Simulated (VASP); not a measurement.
# KAsPb (P1) in VASP: single point with PBE

Aim: the single point of KAsPb with PBE.

All numbers are computed with VASP 6.6.1; they aren't measurements. Logs are shortened: lines on timing, memory, paths and dates and some standing lists are left out, and cuts for length are marked.

### Step 1. The cell of the first run

The typed cell holds 6 atoms: a = 4.597 Å, b = 4.607 Å, c = 10.208 Å, α = 89.80°, β = 89.64°, γ = 60.29°.

### Step 2. Single point, PBE, collinear spin

INCAR reads:

```
SYSTEM = KAsPb
ALGO = Normal
EDIFF = 1E-7
ENCUT = 520
GGA = PE
ISIF = 2
ISMEAR = -1
ISPIN = 2
LASPH = .True.
LCHARG = .True.
LELF = .True.
LORBIT = 11
LREAL = .False.
LVHAR = .True.
LWAVE = .False.
MAGMOM = 0.1667 0.1667 0.1667 0.1667 0.1667 0.1667
NBANDS = 41
NELECT = 57.0
NELM = 150
PREC = Accurate
SIGMA = 0.031
```

KPOINTS reads:

```
Automatic mesh
0
Gamma
  5 5 2
  0 0.5 0.5
```

POSCAR reads:

```
KAsPb
1.0
    2.3061820000      3.9767910000      0.0143860000
   -2.3157220000      3.9822990000      0.0081050000
    0.0139060000      0.0287500000     10.2074610000
As Pb K
2 2 2
Direct
    0.2885140000      0.4161000000      0.2366400000
    0.6585790000      0.6749400000      0.7569950000
    0.3441950000      0.3546850000      0.7648390000
    0.6771670000      0.6386030000      0.2370090000
    0.0427960000      0.9556380000      0.0104740000
    0.9917250000      0.9934010000      0.5003800000
```

Potentials or basis: VASP PAW PBE potentials, release 64 (As, Pb_d, K_sv).

Command:

```console
> cat potpaw_PBE.64/As/POTCAR potpaw_PBE.64/Pb_d/POTCAR potpaw_PBE.64/K_sv/POTCAR > POTCAR
> mpirun -np 1 vasp_std > vasp.out
```

OUTCAR:

```text
SYSTEM = KAsPb
   EDIFF = 1E-7
   ENCUT = 520
   GGA = PE
   ISIF = 2
   ISMEAR = -1
   ISPIN = 2
   LASPH = .True.
   LORBIT = 11
   LREAL = .False.
   NELECT = 57.0
   NELM = 150
   PREC = Accurate

 ion  position               nearest neighbor table
   1  0.289  0.416  0.237-   4 2.46   4 2.47   4 3.11   5 3.16
   2  0.659  0.675  0.757-   3 2.53   3 2.72   3 2.74
   3  0.344  0.355  0.765-   2 2.53   2 2.72   2 2.74   5 3.47   6 3.72   6 3.73   5 3.75   5 3.77
                             6 3.93
   4  0.677  0.639  0.237-   1 2.46   1 2.47   1 3.11   5 3.44   5 3.56   5 3.58   6 3.73   6 3.80
                             6 3.83
   5  0.043  0.956  0.010-   1 3.16   4 3.44   3 3.47   4 3.56   4 3.58   3 3.75   3 3.77
   6  0.992  0.993  0.500-   3 3.72   4 3.73   3 3.73   4 3.80   4 3.83   3 3.93

  Warning from LATTYP: Got some problem with cell dimensions!
  Tried to take original basis but could not verify dimensions!
  LATTYP: Found a triclinic cell.
 ALAT       =     4.5971239957
 B/A-ratio  =     1.0053919699
 C/A-ratio  =     2.2204123643
 COS(alpha) =     0.0027179263
 COS(beta)  =     0.0062492452
 COS(gamma) =     0.5006300863

  Lattice vectors:

 A1 = (  -2.3061820000,  -3.9767910000,  -0.0143860000)
 A2 = (  -4.6219040000,   0.0055080000,  -0.0062810000)
 A3 = (  -0.0139060000,  -0.0287500000, -10.2074610000)

Analysis of symmetry for initial positions (statically):
=====================================================================
 Subroutine PRICEL returns:
 Original cell was already a primitive cell.

 Routine SETGRP: Setting up the symmetry group for a
 triclinic supercell.

 Subroutine GETGRP returns: Found  1 space group operations
 (whereof  1 operations were pure point group operations)
 out of a pool of  2 trial point group operations.

The static configuration has the point symmetry C_1 .

Analysis of symmetry for dynamics (positions and initial velocities):
=====================================================================
 Subroutine PRICEL returns:
 Original cell was already a primitive cell.

 Routine SETGRP: Setting up the symmetry group for a
 triclinic supercell.

 Subroutine GETGRP returns: Found  1 space group operations
 (whereof  1 operations were pure point group operations)
 out of a pool of  2 trial point group operations.

The dynamic configuration has the point symmetry C_1 .

Analysis of structural, dynamic, and magnetic symmetry:
=====================================================================
 Subroutine PRICEL returns:
 Original cell was already a primitive cell.

 Routine SETGRP: Setting up the symmetry group for a
 triclinic supercell.

 Subroutine GETGRP returns: Found  1 space group operations
 (whereof  1 operations were pure point group operations)
 out of a pool of  2 trial point group operations.

The overall configuration has the point symmetry C_1 .

 Subroutine INISYM returns: Found  1 space group operations
 (whereof  1 operations are pure point group operations),
 and found     1 'primitive' translations

----------------------------------------------------------------------------------------

                                     Primitive cell

  volume of cell :     187.7445

  direct lattice vectors                    reciprocal lattice vectors
     2.306182000  3.976791000  0.014386000     0.216511974  0.125903858 -0.000649579
    -2.315722000  3.982299000  0.008105000    -0.216211548  0.125383512 -0.000058598
     0.013906000  0.028750000 10.207461000    -0.000133466 -0.000277002  0.097968517

  length of vectors
     4.597123996  4.606662501 10.207510960     0.250458855  0.249936916  0.097969000

  position of ions in fractional coordinates (direct lattice)
     0.288514000  0.416100000  0.236640000
     0.658579000  0.674940000  0.756995000
     0.344195000  0.354685000  0.764839000
     0.677167000  0.638603000  0.237009000
     0.042796000  0.955638000  0.010474000
     0.991725000  0.993401000  0.500380000

  ion indices of the primitive-cell ions
   primitive index   ion index
                 1           1
                 2           2
                 3           3
                 4           4
                 5           5
[... 52 lines left out ...]
  0.400000 -0.100000  0.250000      2.000000
 -0.400000 -0.100000  0.250000      2.000000
   k-points           NKPTS =     25   k-points in BZ     NKDIM =     25   number of bands    NBANDS=     41
   number of dos      NEDOS =    301   number of ions     NIONS =      6
   total plane-waves  NPLWV = 103680
   dimension x,y,z NGX =    36 NGY =   36 NGZ =   80
   dimension x,y,z NGXF=    72 NGYF=   72 NGZF=  160
   ions per type =               2   2   2
   NGX,Y,Z   is equivalent  to a cutoff of  13.02, 12.99, 13.03 a.u.
   NGXF,Y,Z  is equivalent  to a cutoff of  26.04, 25.98, 26.06 a.u.
 SYSTEM =  KAsPb
   PREC   = accura    normal or accurate (medium, high low for compatibility)
   ISTART =      0    job   : 0-new  1-cont  2-samecut
   ICHARG =      2    charge: 1-file 2-atom 10-const
   ISPIN  =      2    spin polarized calculation?
   LNONCOLLINEAR =      F non collinear calculations
   LSORBIT =      F    spin-orbit coupling
   LASPH  =      T    aspherical Exc in radial PAW
   ENCUT  =  520.0 eV  38.22 Ry    6.18 a.u.   8.55  8.57 18.98*2*pi/ulx,y,z
   NELM   =    150;   NELMIN=  2; NELMDL= -5     # of ELM steps
   EDIFF  = 0.1E-06   stopping-criterion for ELM
   LREAL  =      F    real-space projection
   EDIFFG = 0.1E-05   stopping-criterion for IOM
   NSW    =      0    number of steps for IOM
   IBRION =     -1    ionic relax: 0-MD 1-quasi-New 2-CG
   NFREE  =      0    steps in history (QN), initial steepest desc. (CG)
   ISIF   =      2    stress and relaxation
   ISYM   =      2    0-nonsym 1-usesym 2-fastsym
   POTIM  = 0.5000    time-step for ionic-motion
   TEBEG  =    0.0;   TEEND  =   0.0 temperature during run
   PSTRESS=    0.0 pullay stress
   NELECT =      57.0000    total number of electrons
   NUPDOWN=      -1.0000    fix difference up-down
   EMIN   =  10.00;   EMAX   =-10.00  energy-range for DOS
   EFERMI =   0.00;   METHOD = LEGACY
   ISMEAR =    -1;   SIGMA  =   0.03  broadening in eV -4-tet -1-fermi 0-gaus
   EFERMI_NEDOS =   21; number of points for ismear=-14 and -15
   IALGO  =     38    algorithm
   IMIX   =      4    mixing-type and parameters
     AMIX     =   0.40;   BMIX     =  1.00
     AMIX_MAG =   1.60;   BMIX_MAG =  1.00
  volume/ion in A,a.u.               =      31.29       211.16
  Fermi-wavevector in a.u.,A,eV,Ry     =   1.100299  2.079264 16.472001  1.210658
  Thomas-Fermi vector in A             =   2.236708
   LORBIT       =     11    0 simple, 1 ext, 2 COOP (PROOUT), +10 PAW based schemes
   GGA     = PE    functional components
   LHFCALC =     F    Hartree Fock is set to
   AEXX    =    0.0000 exact exchange contribution
   IVDW    =     0    specifies the selected vdW correction
   LEPSILON=     F    determine dielectric tensor
   LRPA    =     F    only Hartree local field effects (RPA)
 spin polarized calculation
  energy-cutoff  :      520.00
  volume of cell :      187.74
 maximum number of plane-waves:      5079
 NGX is ok and might be reduce to    36
   NGX = 17   NGY = 17   NGZ = 37

 number of electron      57.0000001 magnetization       0.0000022

 number of electron      57.0000001 magnetization      -0.0000161

 Free energy of the ion-electron system (eV)
  ---------------------------------------------------
  ext. energy  EPLUGINS =         0.00000000
  ---------------------------------------------------
  free energy    TOTEN  =       -13.99864972 eV

  energy without entropy =      -13.98997755  energy(sigma->0) =      -13.99431364

 E-fermi :   3.9493     XC(G=0):  -8.7924

 val. band max:        3.9104448497   @ k =  -0.2000   0.3000   0.2500
 cond. band min:       3.9904020472   @ k =  -0.2000   0.5000   0.2500
 fundamental gap:      0.0799571974
 Fermi energy:         3.9492515268

 spin component 1

 k-point     1 :       0.0000    0.1000    0.2500
  band No.  band energies     occupation
      1     -27.7176      1.00000
      2     -27.3589      1.00000
      3     -13.4363      1.00000
      4     -13.3952      1.00000
      5     -13.3203      1.00000
      6     -13.2404      1.00000
[... 1021 lines left out ...]
     39       9.0965      0.00000
     40       9.4724      0.00000

 [... further k-points ...]

 spin component 2

 k-point     1 :       0.0000    0.1000    0.2500
  band No.  band energies     occupation
      1     -27.7177      1.00000
      2     -27.3589      1.00000
      3     -13.4363      1.00000
      4     -13.3952      1.00000
      5     -13.3203      1.00000
      6     -13.2403      1.00000
[... 1021 lines left out ...]
     39       9.0965      0.00000
     40       9.4724      0.00000

 [... further k-points ...]

 [bands above 40 left out]

------------------------ aborting loop because EDIFF is reached ----------------------------------------

  FORCE on cell =-STRESS in cart. coord.  units (eV):
  Direction    XX          YY          ZZ          XY          YZ          ZX
  --------------------------------------------------------------------------------------
  -------------------------------------------------------------------------------------
  Total       20.1520959     27.5074335      7.3158589      3.5519559     -0.2459264      0.2859781
  in kB      171.9743271    234.7434424     62.4322115     30.3117467     -2.0986910      2.4404851
  external PRESSURE =     156.3833270 kB  Pullay stress =       0.0000000 kB

 VOLUME and BASIS-vectors are now :
 -----------------------------------------------------------------------------
  energy-cutoff  :      520.00
  volume of cell :      187.74
      direct lattice vectors                 reciprocal lattice vectors
     2.306182000  3.976791000  0.014386000     0.216511974  0.125903858 -0.000649579
    -2.315722000  3.982299000  0.008105000    -0.216211548  0.125383512 -0.000058598
     0.013906000  0.028750000 10.207461000    -0.000133466 -0.000277002  0.097968517

 POSITION                                       TOTAL-FORCE (eV/Angst)
 -----------------------------------------------------------------------------------
     -0.29492      2.81120      2.42302         2.226705     -1.374205      0.348232
     -0.03364      5.32861      7.74194        -0.074342      1.534048     -0.253764
     -0.01694      2.80324      7.81489         0.242343     -1.666298      0.001293
      0.08614      5.24287      2.43418        -1.966166      1.285838      0.272075
     -2.11415      3.97613      0.11527        -0.417380      0.150062     -0.306133
     -0.00638      7.91429      5.12993        -0.011160      0.070554     -0.061703
 -----------------------------------------------------------------------------------
    total drift:                               -0.000446     -0.000427     -0.000035

  FREE ENERGIE OF THE ION-ELECTRON SYSTEM (eV)
  ---------------------------------------------------
  free  energy   TOTEN  =       -13.9986497219 eV

  energy  without entropy=      -13.9899775531  energy(sigma->0) =      -13.99431364

 total charge

# of ion       s       p       d       tot
------------------------------------------
    1        1.297   1.546   0.042   2.885
    2        1.294   1.497   0.034   2.825
    3        1.356   1.028   9.828  12.212
    4        1.366   1.073   9.841  12.280
    5        1.969   5.588   0.056   7.613
    6        1.964   5.582   0.042   7.588
--------------------------------------------------
tot          9.246  16.315  19.842  45.403

 magnetization (x)

# of ion       s       p       d       tot
------------------------------------------
    1        0.000  -0.000  -0.000   0.000
    2        0.000   0.000   0.000   0.000
    3        0.000   0.000   0.000   0.000
    4        0.000   0.000   0.000   0.000
    5        0.000   0.000  -0.000   0.000
    6        0.000   0.000   0.000   0.000
--------------------------------------------------
tot          0.000   0.000   0.000   0.000
```

It took 8.5 min on 1 thread of Intel Xeon Platinum 8259CL at 2.50GHz (Skylake/Cascade Lake), shared host; peak memory 0.56 GiB.

Results:

```yaml
Free_energy: -13.9986 eV
Largest_force: 2.640 eV/Å
Net_moment: 0.00 μB per cell
Valence_electrons_inside_the_program's_atomic_spheres: As 2.88, 2.83; Pb 12.21, 12.28; K 7.61, 7.59
```

Forces in eV/Å, atoms in the order of the input:
```
As   2.227 -1.374  0.348
As  -0.074  1.534 -0.254
Pb   0.242 -1.666  0.001
Pb  -1.966  1.286  0.272
K   -0.417  0.150 -0.306
K   -0.011  0.071 -0.062
```

Levels at points of the mesh, in eV from the Fermi level:
Spin up:
| k point | band 26 | band 27 | band 28 | band 29 | band 30 | band 31 |
| --- | --- | --- | --- | --- | --- | --- |
| (0.00, 0.10, 0.25) | -2.85 | -1.89 | -1.20 | 0.89 | 1.02 | 1.28 |
Spin down:
```
           k point  band 25  band 26  band 27  band 28  band 29  band 30  band 31  band 32
(0.00, 0.10, 0.25)    -3.11    -2.85    -1.89    -1.20     0.89     1.02     1.28     2.02
```

Caveat: the cell carries a net charge on a neutralising background, which shifts energy and pressure; the cell is charged against a uniform background, so pressure and absolute levels hang on convention; spin-orbit coupling is left out, which moves the levels of the heavy elements; forces of over 1 eV/Å act on the atoms, so gaps and moduli don't describe the material at rest.
